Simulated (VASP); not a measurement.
# Pd in VASP: notebook

The runs below take Pd through single point, relaxation of the atoms, with LDA.

Program: VASP 6.6.1. These are calculated values, not measurements. Logs are shortened: lines on timing, memory, paths and dates and some standing lists are left out, and cuts for length are marked.

## (1) The cell of the first run

The cell holds a slab with vacuum, 3 atoms: a = 2.715 Å, b = 2.715 Å, c = 19.933 Å, α = 90.00°, β = 90.00°, γ = 120.00°.

## (2) Single point, LDA

INCAR reads:

```
SYSTEM = Pd
  PREC = Accurate
  ENCUT = 400
  EDIFF = 1E-6
  ISMEAR = 0
  SIGMA = 0.1
  LREAL = .FALSE.
  LASPH = .TRUE.
  NELM = 120
  ALGO = Normal
  ISIF = 2
  LWAVE = .FALSE.
  LCHARG = .TRUE.
  LDIPOL = .TRUE.
  IDIPOL = 3
  DIPOL = 0.5 0.5 0.312
  GGA = CA
  LELF = .TRUE.
  LVHAR = .TRUE.
  LVACPOTAV = .TRUE.
  NBANDS = 22
  GGA_COMPAT = .FALSE.
  NELMDL = -8
```

KPOINTS reads:

```
regular mesh
0
G
  12 12 1
  0 0 0
```

POSCAR reads:

```
Pd
1.0
    2.7147214803      0.0000000000      0.0000000000
   -1.3573607402      2.3510177662      0.0000000000
    0.0000000000      0.0000000000     19.9331216155
Pd
3
Direct
    0.6666666667      0.3333333333      0.2006710277
    0.3333333333      0.6666666667      0.3118709115
    0.0000000000      0.0000000000      0.4230707953
```

Potentials or basis: VASP PAW LDA potentials, release 64 (Pd).

Started as:

```console
> cat potpaw_LDA.64/Pd/POTCAR > POTCAR
> mpirun -np 1 vasp_std > vasp.out
```

OUTCAR:

```text
SYSTEM = Pd
   PREC = Accurate
   ENCUT = 400
   EDIFF = 1E-6
   ISMEAR = 0
   LREAL = .FALSE.
   LASPH = .TRUE.
   NELM = 120
   ISIF = 2
   GGA = CA
   NELMDL = -8

 ion  position               nearest neighbor table
   1  0.667  0.333  0.201-   2 2.71   2 2.71   2 2.71
   2  0.333  0.667  0.312-   1 2.71   3 2.71   1 2.71   3 2.71   3 2.71   1 2.71
   3  0.000  0.000  0.423-   2 2.71   2 2.71   2 2.71

  LATTYP: Found a hexagonal cell.
 ALAT       =     2.7147214803
 C/A-ratio  =     7.3426028269

  Lattice vectors:

 A1 = (   2.7147214803,   0.0000000000,   0.0000000000)
 A2 = (  -1.3573607402,   2.3510177662,   0.0000000000)
 A3 = (   0.0000000000,   0.0000000000,  19.9331216155)

Analysis of symmetry for initial positions (statically):
=====================================================================
 Subroutine PRICEL returns:
 Original cell was already a primitive cell.

 Routine SETGRP: Setting up the symmetry group for a
 hexagonal supercell.

 Subroutine GETGRP returns: Found 12 space group operations
 (whereof  6 operations were pure point group operations)
 out of a pool of 24 trial point group operations.

The static configuration has the point symmetry C_3v.
 The point group associated with its full space group is D_3d.

Analysis of symmetry for dynamics (positions and initial velocities):
=====================================================================
 Subroutine PRICEL returns:
 Original cell was already a primitive cell.

 Routine SETGRP: Setting up the symmetry group for a
 hexagonal supercell.

 Subroutine GETGRP returns: Found 12 space group operations
 (whereof  6 operations were pure point group operations)
 out of a pool of 24 trial point group operations.

The dynamic configuration has the point symmetry C_3v.
 The point group associated with its full space group is D_3d.

 Subroutine INISYM returns: Found 12 space group operations
 (whereof  6 operations are pure point group operations),
 and found     1 'primitive' translations

----------------------------------------------------------------------------------------

                                     Primitive cell

  volume of cell :     127.2203

  direct lattice vectors                    reciprocal lattice vectors
     2.714721480  0.000000000  0.000000000     0.368361914  0.212673850  0.000000000
    -1.357360740  2.351017766  0.000000000     0.000000000  0.425347700  0.000000000
     0.000000000  0.000000000 19.933121615     0.000000000  0.000000000  0.050167757

  length of vectors
     2.714721480  2.714721480 19.933121615     0.425347700  0.425347700  0.050167757

  position of ions in fractional coordinates (direct lattice)
     0.666666667  0.333333333  0.200671028
     0.333333333  0.666666667  0.311870912
     0.000000000  0.000000000  0.423070795

  ion indices of the primitive-cell ions
   primitive index   ion index
                 1           1
                 2           2
                 3           3

----------------------------------------------------------------------------------------

 KPOINTS: regular mesh

Automatic generation of k-mesh.
 Grid dimensions read from file:
 generate k-points for:   12   12    1

 Generating k-lattice:

  Cartesian coordinates                     Fractional coordinates (reciprocal lattice)
     0.030696826  0.017722821  0.000000000     0.083333333  0.000000000  0.000000000
     0.000000000  0.035445642  0.000000000     0.000000000  0.083333333  0.000000000
     0.000000000  0.000000000  0.050167757     0.000000000  0.000000000  1.000000000

  Length of vectors
     0.035445642  0.035445642  0.050167757

  Shift w.r.t. Gamma in fractional coordinates (k-lattice)
     0.000000000  0.000000000  0.000000000

 Subroutine IBZKPT returns following result:
 ===========================================

 Found     19 irreducible k-points:

 Following reciprocal coordinates:
            Coordinates               Weight
  0.000000  0.000000  0.000000      1.000000
  0.083333  0.000000  0.000000      6.000000
  0.166667  0.000000  0.000000      6.000000
  0.250000  0.000000  0.000000      6.000000
  0.333333 -0.000000  0.000000      6.000000
  0.416667 -0.000000  0.000000      6.000000
[... 11 lines left out ...]
  0.333333  0.250000  0.000000     12.000000
  0.333333  0.333333  0.000000      2.000000
   k-points           NKPTS =     19   k-points in BZ     NKDIM =     19   number of bands    NBANDS=     22
   number of dos      NEDOS =    301   number of ions     NIONS =      3
   total plane-waves  NPLWV =  45360
   dimension x,y,z NGX =    18 NGY =   18 NGZ =  140
   dimension x,y,z NGXF=    36 NGYF=   36 NGZF=  280
   ions per type =               3
   NGX,Y,Z   is equivalent  to a cutoff of  11.02, 11.02, 11.68 a.u.
   NGXF,Y,Z  is equivalent  to a cutoff of  22.05, 22.05, 23.35 a.u.
 SYSTEM =  Pd
   PREC   = accura    normal or accurate (medium, high low for compatibility)
   ISTART =      0    job   : 0-new  1-cont  2-samecut
   ICHARG =      2    charge: 1-file 2-atom 10-const
   ISPIN  =      1    spin polarized calculation?
   LNONCOLLINEAR =      F non collinear calculations
   LSORBIT =      F    spin-orbit coupling
   LASPH  =      T    aspherical Exc in radial PAW
   ENCUT  =  400.0 eV  29.40 Ry    5.42 a.u.   4.43  4.43 32.51*2*pi/ulx,y,z
   NELM   =    120;   NELMIN=  2; NELMDL= -8     # of ELM steps
   EDIFF  = 0.1E-05   stopping-criterion for ELM
   LREAL  =      F    real-space projection
   EDIFFG = 0.1E-04   stopping-criterion for IOM
   NSW    =      0    number of steps for IOM
   IBRION =     -1    ionic relax: 0-MD 1-quasi-New 2-CG
   NFREE  =      0    steps in history (QN), initial steepest desc. (CG)
   ISIF   =      2    stress and relaxation
   ISYM   =      2    0-nonsym 1-usesym 2-fastsym
   POTIM  = 0.5000    time-step for ionic-motion
   TEBEG  =    0.0;   TEEND  =   0.0 temperature during run
   PSTRESS=    0.0 pullay stress
   NELECT =      30.0000    total number of electrons
   NUPDOWN=      -1.0000    fix difference up-down
   EMIN   =  10.00;   EMAX   =-10.00  energy-range for DOS
   EFERMI =   0.00;   METHOD = LEGACY
   ISMEAR =     0;   SIGMA  =   0.10  broadening in eV -4-tet -1-fermi 0-gaus
   EFERMI_NEDOS =   21; number of points for ismear=-14 and -15
   IALGO  =     38    algorithm
   IMIX   =      4    mixing-type and parameters
     AMIX     =   0.40;   BMIX     =  1.00
     AMIX_MAG =   1.60;   BMIX_MAG =  1.00
  volume/ion in A,a.u.               =      42.41       286.18
  Fermi-wavevector in a.u.,A,eV,Ry     =   1.011416  1.911299 13.918243  1.022962
  Thomas-Fermi vector in A             =   2.144464
   LORBIT       =      0    0 simple, 1 ext, 2 COOP (PROOUT), +10 PAW based schemes
   GGA     = CA    functional components
   LHFCALC =     F    Hartree Fock is set to
   AEXX    =    0.0000 exact exchange contribution
   IVDW    =     0    specifies the selected vdW correction
   LEPSILON=     F    determine dielectric tensor
   LRPA    =     F    only Hartree local field effects (RPA)
 non-spin polarized calculation
 Gauss-broadening in eV      SIGMA  =   0.10
  energy-cutoff  :      400.00
  volume of cell :      127.22
 maximum number of plane-waves:      2363
 NGX is ok and might be reduce to    18

 dipolmoment           0.000000      0.000000      0.000065 electrons x Angstroem

 number of electron      30.0000016 magnetization

 dipolmoment           0.000000      0.000000     -0.000001 electrons x Angstroem

 Free energy of the ion-electron system (eV)
  ---------------------------------------------------
  ext. energy  EPLUGINS =         0.00000000
  ---------------------------------------------------
  free energy    TOTEN  =       -17.98849022 eV

  energy without entropy =      -17.94548466  energy(sigma->0) =      -17.96698744

 E-fermi :  -0.3778     XC(G=0):  -5.5204

 val. band max:       -0.3832626996   @ k =   0.4167   0.0833   0.0000
 cond. band min:      -0.3698604108   @ k =   0.3333   0.2500   0.0000
 fundamental gap:      0.0134022888
 Fermi energy:        -0.3778218722

 k-point     1 :       0.0000    0.0000    0.0000
  band No.  band energies     occupation
      1      -7.0818      2.00000
      2      -5.7012      2.00000
      3      -5.6839      2.00000
      4      -3.3103      2.00000
      5      -3.2548      2.00000
      6      -3.2548      2.00000
[... 14 lines left out ...]
     21       5.5637      0.00000
     22       6.2748      0.00000

 k-point     2 :       0.0833    0.0000    0.0000
  band No.  band energies     occupation
      1      -6.8555      2.00000
      2      -5.5181      2.00000
      3      -5.4631      2.00000
      4      -3.4095      2.00000
      5      -3.3251      2.00000
      6      -3.2348      2.00000
[... 14 lines left out ...]
     21       5.7743      0.00000
     22       6.4442      0.00000

 k-point     3 :       0.1667    0.0000    0.0000
  band No.  band energies     occupation
      1      -6.2511      2.00000
      2      -5.1064      2.00000
      3      -4.9098      2.00000
      4      -3.7956      2.00000
      5      -3.6443      2.00000
      6      -3.2866      2.00000
[... 14 lines left out ...]
     21       6.4035      0.00000
     22       6.9468      0.00000
[... 351 lines left out ...]
 k-point    18 :       0.3333    0.2500    0.0000
  band No.  band energies     occupation
      1      -4.8429      2.00000
      2      -4.5953      2.00000
      3      -4.4365      2.00000
      4      -4.2019      2.00000
      5      -3.6477      2.00000
      6      -3.4961      2.00000
[... 14 lines left out ...]
     21       8.8264      0.00000
     22       9.6775      0.00000

 k-point    19 :       0.3333    0.3333    0.0000
  band No.  band energies     occupation
      1      -4.5268      2.00000
      2      -4.5268      2.00000
      3      -4.4792      2.00000
      4      -3.9165      2.00000
      5      -3.9165      2.00000
      6      -3.1479      2.00000
[... 14 lines left out ...]
     21       8.3503      0.00000
     22       9.5173      0.00000

------------------------ aborting loop because EDIFF is reached ----------------------------------------

  FORCE on cell =-STRESS in cart. coord.  units (eV):
  Direction    XX          YY          ZZ          XY          YZ          ZX
  --------------------------------------------------------------------------------------
  -------------------------------------------------------------------------------------
  Total       -2.8536287     -2.8536287     -0.1401731      0.0000000      0.0000000     -0.0000000
  in kB      -35.9378038    -35.9378038     -1.7653015      0.0000000      0.0000000     -0.0000000
  external PRESSURE =     -24.5469697 kB  Pullay stress =       0.0000000 kB

 VOLUME and BASIS-vectors are now :
 -----------------------------------------------------------------------------
  energy-cutoff  :      400.00
  volume of cell :      127.22
      direct lattice vectors                 reciprocal lattice vectors
     2.714721480  0.000000000  0.000000000     0.368361914  0.212673850  0.000000000
    -1.357360740  2.351017766  0.000000000     0.000000000  0.425347700  0.000000000
     0.000000000  0.000000000 19.933121615     0.000000000  0.000000000  0.050167757

 POSITION                                       TOTAL-FORCE (eV/Angst)
 -----------------------------------------------------------------------------------
      1.35736      0.78367      4.00000         0.000000      0.000000     -0.001778
     -0.00000      1.56735      6.21656        -0.000000     -0.000000     -0.000000
      0.00000      0.00000      8.43312        -0.000000      0.000000      0.001778
 -----------------------------------------------------------------------------------
    total drift:                               -0.000000     -0.000000     -0.000076

  FREE ENERGIE OF THE ION-ELECTRON SYSTEM (eV)
  ---------------------------------------------------
  free  energy   TOTEN  =       -17.9884902249 eV

  energy  without entropy=      -17.9454846585  energy(sigma->0) =      -17.96698744

 vacuum level on the upper side and lower side of the slab         5.343         5.343
```

It took 70 s on 1 thread of Intel Xeon (Emerald Rapids), shared host; peak memory 0.18 GiB.

Results:

| Item | Value |
| --- | --- |
| Free energy | -17.9885 eV |
| Band gap on the k mesh | zero (bands 15 and 16 overlap by 0.96 eV) |

## (3) Single point, LDA

This run uses another cell than the first one.

INCAR reads:

```
  PREC = Accurate
  ENCUT = 520
  EDIFF = 1E-7
  ISMEAR = 0
  SIGMA = 0.1
  LREAL = False
  LASPH = True
  NELM = 60
  ALGO = Normal
  ISIF = 2
  LWAVE = False
  LCHARG = True
  LDIPOL = True
  IDIPOL = 3
  DIPOL = 0.5 0.5 0.500
  GGA = CA
  LELF = True
  LVHAR = True
  LVACPOTAV = True
  NBANDS = 22
```

KPOINTS reads:

```
Automatic mesh
0
Gamma
  12 12 1
```

POSCAR reads:

```
Pd
1.0
    2.7147214798      0.0000000000      0.0000000000
   -1.3573607399      2.3510177657      0.0000000000
    0.0000000000      0.0000000000     18.4331216128
Pd
3
Direct
    0.6666666667      0.3333333333      0.3797511972
    0.3333333333      0.6666666667      0.5000000000
    0.0000000000      0.0000000000      0.6202488028
```

Potentials or basis: VASP PAW LDA potentials, release 64 (Pd).

Started as:

```console
> cat potpaw_LDA.64/Pd/POTCAR > POTCAR
> mpirun -np 1 vasp_std > vasp.out
```

Wall time 43 s (1 thread of Intel Xeon 8481C, shared host); peak memory 0.2 GiB.

The run converged. Its results:

* Free energy: -17.9889 eV
* Band gap on the k mesh: zero (bands 15 and 16 overlap by 0.96 eV)

Levels at points of the mesh, in eV from the Fermi level:
| k point | band 11 | band 12 | band 13 | band 14 | band 15 | band 16 | band 17 | band 18 | band 19 | band 20 |
| --- | --- | --- | --- | --- | --- | --- | --- | --- | --- | --- |
| (0.00, 0.00, 0.00) | -2.38 | -1.15 | -1.15 | -0.60 | -0.60 | -0.05 | -0.05 | -0.04 | 1.41 | 5.44 |
| (0.50, 0.00, 0.00) | -0.16 | -0.10 | 0.10 | 0.35 | 0.40 | 2.09 | 3.62 | 3.86 | 7.52 | 7.61 |

## (4) Relaxation of the atoms, LDA

This run uses another cell than the first one.

INCAR reads:

```
PREC     = Accurate       # precision mode
ENCUT    = 520            # plane-wave cutoff, eV
EDIFF    = 1E-6           # SCF threshold, eV
ISMEAR   = 0              # smearing method
SIGMA    = 0.1            # smearing width, eV
LREAL    = False          # projectors in reciprocal space
LASPH    = True           # aspherical terms in the spheres
NELM     = 60             # most SCF steps
ALGO     = Normal         # electronic algorithm
ISIF     = 2              # what is computed and relaxed
LWAVE    = False          # write WAVECAR
LCHARG   = False          # write CHGCAR
LDIPOL   = True         
IDIPOL   = 3            
DIPOL    = 0.5 0.5 0.500
IBRION   = 2              # ionic algorithm
NSW      = 70             # ionic steps
EDIFFG   = -0.03          # ionic threshold
```

KPOINTS reads:

```
regular mesh
0
Gamma
  12 12 1
```

POSCAR reads:

```
Pd
1.0
    2.7147214798      0.0000000000      0.0000000000
   -1.3573607399      2.3510177657      0.0000000000
    0.0000000000      0.0000000000     18.4331216128
Pd
3
Selective dynamics
Direct
    0.6666666667      0.3333333333      0.3797511972  F F F
    0.3333333333      0.6666666667      0.5000000000  T T T
    0.0000000000      0.0000000000      0.6202488028  T T T
```

Started as:

```console
> cat potpaw_LDA.64/Pd/POTCAR > POTCAR
> mpirun -np 1 vasp_std > vasp.out
```

Wall time 42 s (1 thread of Intel Xeon 8481C, shared host); peak memory 0.2 GiB.

Results (log left out):

| Quantity | Value |
| --- | --- |
| Free energy | -17.9889 eV |
| Band gap on the k mesh | zero (bands 15 and 16 overlap by 0.96 eV) |

Final structure:
```
Pd
1.0
     2.71472    0.00000    0.00000
    -1.35736    2.35102    0.00000
     0.00000    0.00000   18.43312
Pd
3
Direct
  0.66667 0.33333 0.37975
  0.33333 0.66667 0.50000
  0.00000 0.00000 0.62025
```

Levels at points of the mesh, in eV from the Fermi level:
| k point | band 13 | band 14 | band 15 | band 16 | band 17 | band 18 |
| --- | --- | --- | --- | --- | --- | --- |
| (0.00, 0.00, 0.00) | -1.15 | -0.60 | -0.60 | -0.05 | -0.05 | -0.04 |
| (0.50, 0.00, 0.00) | 0.11 | 0.35 | 0.40 | 2.09 | 3.62 | 3.86 |

Caveat: the relaxation stopped at its first step, so nothing moved.

## (5) Summary

```csv
task,cell,cutoff (eV),atoms held fixed (from 0),gap on the mesh (eV)
single point,"a = 2.715, b = 2.715, c = 19.933 Å, angles 90.0, 90.0, 120.0°, 3 atoms",400,-,none
single point,"a = 2.715, b = 2.715, c = 18.433 Å, angles 90.0, 90.0, 120.0°, 3 atoms",520,-,none
relaxation of the atoms,"atoms relaxed from a = 2.715, b = 2.715, c = 18.433 Å, angles 90.0, 90.0, 120.0°, 3 atoms",520,[0],none
```

Alike in all rows: level LDA; potentials or basis VASP PAW LDA potentials, release 64 (Pd); no spin polarisation; k mesh 12 × 12 × 1; smearing gaussian 0.1 eV.

Caveats: the relaxation stopped at its first step, so nothing moved (at least some runs).

Absolute energies hang on the potentials; compare differences alone.
